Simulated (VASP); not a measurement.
# InSb (F-43m) in VASP: a series of runs

Aim: see how the results for InSb move with the level of theory and the settings. Levels: PBE, HSE06. Tasks: single point.

Program: VASP 6.6.1. These are calculated values, not measurements. Logs are shortened: lines on timing, memory, paths and dates and some standing lists are left out, and cuts for length are marked.

## 1. The cell of the first run

The structure is cubic, space group F-43m (No. 216). Conventional cell: a = 6.559 Å, b = 6.559 Å, c = 6.559 Å, α = 90.00°, β = 90.00°, γ = 90.00°. Within 3.7 Å of In (site symmetry -43m) lie 4 Sb at 2.84 Å. Sb (site symmetry -43m) has 4 In at 2.84 Å within 3.7 Å.

## 2. Single point, PBE

INCAR

```
SYSTEM = InSb
PREC = Accurate
ENCUT = 500
EDIFF = 1E-6
ISMEAR = 1
SIGMA = 0.2
LREAL = .FALSE.
LASPH = .TRUE.
NELM = 120
ALGO = Normal
ISIF = 2
LWAVE = .FALSE.
LCHARG = .TRUE.
GGA = PE
LELF = .TRUE.
LVHAR = .TRUE.
NBANDS = 16
GGA_COMPAT = .FALSE.
```

KPOINTS

```
Automatic mesh
0
G
  4 4 4
  0 0 0
```

POSCAR

```
InSb
1.0
    0.0000000000      3.2795130145      3.2795130145
    3.2795130145      0.0000000000      3.2795130145
    3.2795130145      3.2795130145      0.0000000000
In Sb
1 1
Direct
    0.0000000000      0.0000000000      0.0000000000
    0.2500000000      0.2500000000      0.2500000000
```

Potentials or basis: VASP PAW PBE potentials, release 64 (In_d, Sb).

Run with:

```console
$ cat potpaw_PBE.64/In_d/POTCAR potpaw_PBE.64/Sb/POTCAR > POTCAR
$ mpirun -np 1 vasp_std > vasp.out
```

OUTCAR:

```text
SYSTEM = InSb
   PREC = Accurate
   ENCUT = 500
   EDIFF = 1E-6
   ISMEAR = 1
   LREAL = .FALSE.
   LASPH = .TRUE.
   NELM = 120
   ISIF = 2
   GGA = PE

 ion  position               nearest neighbor table
   1  0.000  0.000  0.000-   2 2.84   2 2.84   2 2.84   2 2.84
   2  0.250  0.250  0.250-   1 2.84   1 2.84   1 2.84   1 2.84

  LATTYP: Found a face centered cubic cell.
 ALAT       =     6.5590260290

  Lattice vectors:

 A1 = (   0.0000000000,   3.2795130145,   3.2795130145)
 A2 = (   3.2795130145,   0.0000000000,   3.2795130145)
 A3 = (   3.2795130145,   3.2795130145,   0.0000000000)

Analysis of symmetry for initial positions (statically):
=====================================================================
 Subroutine PRICEL returns:
 Original cell was already a primitive cell.

 Routine SETGRP: Setting up the symmetry group for a
 face centered cubic supercell.

 Subroutine GETGRP returns: Found 24 space group operations
 (whereof 24 operations were pure point group operations)
 out of a pool of 48 trial point group operations.

The static configuration has the point symmetry T_d .

Analysis of symmetry for dynamics (positions and initial velocities):
=====================================================================
 Subroutine PRICEL returns:
 Original cell was already a primitive cell.

 Routine SETGRP: Setting up the symmetry group for a
 face centered cubic supercell.

 Subroutine GETGRP returns: Found 24 space group operations
 (whereof 24 operations were pure point group operations)
 out of a pool of 48 trial point group operations.

The dynamic configuration has the point symmetry T_d .

 Subroutine INISYM returns: Found 24 space group operations
 (whereof 24 operations are pure point group operations),
 and found     1 'primitive' translations

----------------------------------------------------------------------------------------

                                     Primitive cell

  volume of cell :      70.5437

  direct lattice vectors                    reciprocal lattice vectors
     0.000000000  3.279513014  3.279513014    -0.152461661  0.152461661  0.152461661
     3.279513014  0.000000000  3.279513014     0.152461661 -0.152461661  0.152461661
     3.279513014  3.279513014  0.000000000     0.152461661  0.152461661 -0.152461661

  length of vectors
     4.637931783  4.637931783  4.637931783     0.264071342  0.264071342  0.264071342

  position of ions in fractional coordinates (direct lattice)
     0.000000000  0.000000000  0.000000000
     0.250000000  0.250000000  0.250000000

  ion indices of the primitive-cell ions
   primitive index   ion index
                 1           1
                 2           2

----------------------------------------------------------------------------------------

 KPOINTS: Automatic mesh

Automatic generation of k-mesh.
 Grid dimensions read from file:
 generate k-points for:    4    4    4

 Generating k-lattice:

  Cartesian coordinates                     Fractional coordinates (reciprocal lattice)
    -0.038115415  0.038115415  0.038115415     0.250000000  0.000000000  0.000000000
     0.038115415 -0.038115415  0.038115415     0.000000000  0.250000000  0.000000000
     0.038115415  0.038115415 -0.038115415     0.000000000  0.000000000  0.250000000

  Length of vectors
     0.066017836  0.066017836  0.066017836

  Shift w.r.t. Gamma in fractional coordinates (k-lattice)
     0.000000000  0.000000000  0.000000000

 Subroutine IBZKPT returns following result:
 ===========================================

 Found      8 irreducible k-points:

 Following reciprocal coordinates:
            Coordinates               Weight
  0.000000  0.000000  0.000000      1.000000
  0.250000  0.000000  0.000000      8.000000
  0.500000  0.000000  0.000000      4.000000
  0.250000  0.250000  0.000000      6.000000
  0.500000  0.250000  0.000000     24.000000
 -0.250000  0.250000  0.000000     12.000000
  0.500000  0.500000  0.000000      3.000000
 -0.250000  0.500000  0.250000      6.000000
   k-points           NKPTS =      8   k-points in BZ     NKDIM =      8   number of bands    NBANDS=     16
   number of dos      NEDOS =    301   number of ions     NIONS =      2
   total plane-waves  NPLWV =  46656
   dimension x,y,z NGX =    36 NGY =   36 NGZ =   36
   dimension x,y,z NGXF=    72 NGYF=   72 NGZF=   72
   ions per type =               1   1
   NGX,Y,Z   is equivalent  to a cutoff of  12.90, 12.90, 12.90 a.u.
   NGXF,Y,Z  is equivalent  to a cutoff of  25.81, 25.81, 25.81 a.u.
 SYSTEM =  InSb
   PREC   = accura    normal or accurate (medium, high low for compatibility)
   ISTART =      0    job   : 0-new  1-cont  2-samecut
   ICHARG =      2    charge: 1-file 2-atom 10-const
   ISPIN  =      1    spin polarized calculation?
   LNONCOLLINEAR =      F non collinear calculations
   LSORBIT =      F    spin-orbit coupling
   LASPH  =      T    aspherical Exc in radial PAW
   ENCUT  =  500.0 eV  36.75 Ry    6.06 a.u.   8.46  8.46  8.46*2*pi/ulx,y,z
   NELM   =    120;   NELMIN=  2; NELMDL= -5     # of ELM steps
   EDIFF  = 0.1E-05   stopping-criterion for ELM
   LREAL  =      F    real-space projection
   EDIFFG = 0.1E-04   stopping-criterion for IOM
   NSW    =      0    number of steps for IOM
   IBRION =     -1    ionic relax: 0-MD 1-quasi-New 2-CG
   NFREE  =      0    steps in history (QN), initial steepest desc. (CG)
   ISIF   =      2    stress and relaxation
   ISYM   =      2    0-nonsym 1-usesym 2-fastsym
   POTIM  = 0.5000    time-step for ionic-motion
   TEBEG  =    0.0;   TEEND  =   0.0 temperature during run
   PSTRESS=    0.0 pullay stress
   NELECT =      18.0000    total number of electrons
   NUPDOWN=      -1.0000    fix difference up-down
   EMIN   =  10.00;   EMAX   =-10.00  energy-range for DOS
   EFERMI =   0.00;   METHOD = LEGACY
   ISMEAR =     1;   SIGMA  =   0.20  broadening in eV -4-tet -1-fermi 0-gaus
   EFERMI_NEDOS =   21; number of points for ismear=-14 and -15
   IALGO  =     38    algorithm
   IMIX   =      4    mixing-type and parameters
     AMIX     =   0.40;   BMIX     =  1.00
     AMIX_MAG =   1.60;   BMIX_MAG =  1.00
  volume/ion in A,a.u.               =      35.27       238.03
  Fermi-wavevector in a.u.,A,eV,Ry     =   1.038356  1.962208 14.669575  1.078183
  Thomas-Fermi vector in A             =   2.172837
   LORBIT       =      0    0 simple, 1 ext, 2 COOP (PROOUT), +10 PAW based schemes
   GGA     = PE    functional components
   LHFCALC =     F    Hartree Fock is set to
   AEXX    =    0.0000 exact exchange contribution
   IVDW    =     0    specifies the selected vdW correction
   LEPSILON=     F    determine dielectric tensor
   LRPA    =     F    only Hartree local field effects (RPA)
 non-spin polarized calculation
 Methfessel and Paxton  Order N= 1 SIGMA  =   0.20
  energy-cutoff  :      500.00
  volume of cell :       70.54
 maximum number of plane-waves:      1812
 NGX is ok and might be reduce to    36

 number of electron      18.0000000 magnetization

 Free energy of the ion-electron system (eV)
  ---------------------------------------------------
  ext. energy  EPLUGINS =         0.00000000
  ---------------------------------------------------
  free energy    TOTEN  =        -6.80108837 eV

  energy without entropy =       -6.79917915  energy(sigma->0) =       -6.80045196

 E-fermi :   4.8026     XC(G=0):  -8.5035

 val. band max:        4.7608162301   @ k =   0.0000   0.0000   0.0000
 cond. band min:       5.2246026192   @ k =   0.5000   0.0000   0.0000
 fundamental gap:      0.4637863892
 Fermi energy:         4.8025690070

 k-point     1 :       0.0000    0.0000    0.0000
  band No.  band energies     occupation
      1      -9.7978      2.00000
      2      -9.7978      2.00000
      3      -9.7978      2.00000
      4      -9.7239      2.00000
      5      -9.7239      2.00000
      6      -5.7275      2.00000
[... 8 lines left out ...]
     15      12.9476      0.00000
     16      12.9476      0.00000

 k-point     2 :       0.2500    0.0000    0.0000
  band No.  band energies     occupation
      1      -9.8178      2.00000
      2      -9.7887      2.00000
      3      -9.7887      2.00000
      4      -9.7239      2.00000
      5      -9.7239      2.00000
      6      -5.2179      2.00000
[... 8 lines left out ...]
     15      12.0053      0.00000
     16      12.0053      0.00000

 k-point     3 :       0.5000    0.0000    0.0000
  band No.  band energies     occupation
      1      -9.8375      2.00000
      2      -9.7815      2.00000
      3      -9.7815      2.00000
      4      -9.7222      2.00000
      5      -9.7222      2.00000
      6      -4.4477      2.00000
[... 8 lines left out ...]
     15      13.8355      0.00000
     16      13.8355      0.00000

 k-point     4 :       0.2500    0.2500    0.0000
  band No.  band energies     occupation
      1      -9.8337      2.00000
      2      -9.7789      2.00000
      3      -9.7789      2.00000
      4      -9.7313      2.00000
      5      -9.7198      2.00000
      6      -5.0383      2.00000
[... 8 lines left out ...]
     15      13.4440      0.00000
     16      13.5674      0.00000

 k-point     5 :       0.5000    0.2500    0.0000
  band No.  band energies     occupation
      1      -9.8496      2.00000
      2      -9.7728      2.00000
      3      -9.7698      2.00000
      4      -9.7314      2.00000
      5      -9.7198      2.00000
      6      -4.2166      2.00000
[... 8 lines left out ...]
     15      14.0638      0.00000
     16      14.3801      0.00000

 k-point     6 :      -0.2500    0.2500    0.0000
  band No.  band energies     occupation
      1      -9.8382      2.00000
      2      -9.7781      2.00000
      3      -9.7781      2.00000
      4      -9.7255      2.00000
      5      -9.7240      2.00000
      6      -4.5203      2.00000
[... 8 lines left out ...]
     15      12.8414      0.00000
     16      14.5032      0.00000

 k-point     7 :       0.5000    0.5000    0.0000
  band No.  band energies     occupation
      1      -9.8664      2.00000
      2      -9.7596      2.00000
      3      -9.7596      2.00000
      4      -9.7403      2.00000
      5      -9.7158      2.00000
      6      -3.8775      2.00000
[... 8 lines left out ...]
     15      14.8779      0.00000
     16      15.0477      0.00000

 k-point     8 :      -0.2500    0.5000    0.2500
  band No.  band energies     occupation
      1      -9.8548      2.00000
      2      -9.7729      2.00000
      3      -9.7618      2.00000
      4      -9.7318      2.00000
      5      -9.7216      2.00000
      6      -3.8459      2.00000
[... 8 lines left out ...]
     15      14.3586      0.00000
     16      15.0868      0.00000

------------------------ aborting loop because EDIFF is reached ----------------------------------------

  FORCE on cell =-STRESS in cart. coord.  units (eV):
  Direction    XX          YY          ZZ          XY          YZ          ZX
  --------------------------------------------------------------------------------------
  -------------------------------------------------------------------------------------
  Total        0.8099801      0.8099801      0.8099801     -0.0000000      0.0000000     -0.0000000
  in kB       18.3961469     18.3961469     18.3961469     -0.0000000      0.0000000     -0.0000000
  external PRESSURE =      18.3961469 kB  Pullay stress =       0.0000000 kB

 VOLUME and BASIS-vectors are now :
 -----------------------------------------------------------------------------
  energy-cutoff  :      500.00
  volume of cell :       70.54
      direct lattice vectors                 reciprocal lattice vectors
     0.000000000  3.279513014  3.279513014    -0.152461661  0.152461661  0.152461661
     3.279513014  0.000000000  3.279513014     0.152461661 -0.152461661  0.152461661
     3.279513014  3.279513014  0.000000000     0.152461661  0.152461661 -0.152461661

 POSITION                                       TOTAL-FORCE (eV/Angst)
 -----------------------------------------------------------------------------------
      0.00000      0.00000      0.00000         0.000000     -0.000000     -0.000000
      1.63976      1.63976      1.63976        -0.000000      0.000000      0.000000
 -----------------------------------------------------------------------------------
    total drift:                                0.000000      0.000000      0.000000

  FREE ENERGIE OF THE ION-ELECTRON SYSTEM (eV)
  ---------------------------------------------------
  free  energy   TOTEN  =        -6.8010883660 eV

  energy  without entropy=       -6.7991791487  energy(sigma->0) =       -6.80045196
```

Run time: 16 s. Hardware: 1 thread of Intel Xeon (Emerald Rapids), shared host; peak memory 0.2 GiB.

Results:

```yaml
Free_energy: -6.8011 eV
Pressure: 1.8 GPa
Band_gap_on_the_k_mesh: zero (filled and empty bands touch)
```

Levels at points of the mesh, in eV from the Fermi level:
| k point | band 5 | band 6 | band 7 | band 8 | band 9 | band 10 | band 11 | band 12 | band 13 | band 14 |
| --- | --- | --- | --- | --- | --- | --- | --- | --- | --- | --- |
| (0.00, 0.00, 0.00) | -14.53 | -10.53 | -0.45 | -0.04 | -0.04 | -0.04 | 2.90 | 2.90 | 2.90 | 5.66 |
| (0.50, 0.00, 0.00) | -14.52 | -9.25 | -5.51 | -1.00 | -1.00 | 0.42 | 3.74 | 3.74 | 6.06 | 8.04 |
| (0.50, 0.50, 0.00) | -14.52 | -8.68 | -5.82 | -2.19 | -2.19 | 1.30 | 1.35 | 7.88 | 7.88 | 8.54 |

Caveat: the k points lie up to 0.41 Å⁻¹ apart; semilocal functionals underestimate gaps, and a narrow one can read as zero; spin-orbit coupling is left out, which moves the levels of the heavy elements.

(Part 1 of 2 ends here.)

The gap in the log of VASP goes by the Fermi energy; the results here count the filled bands.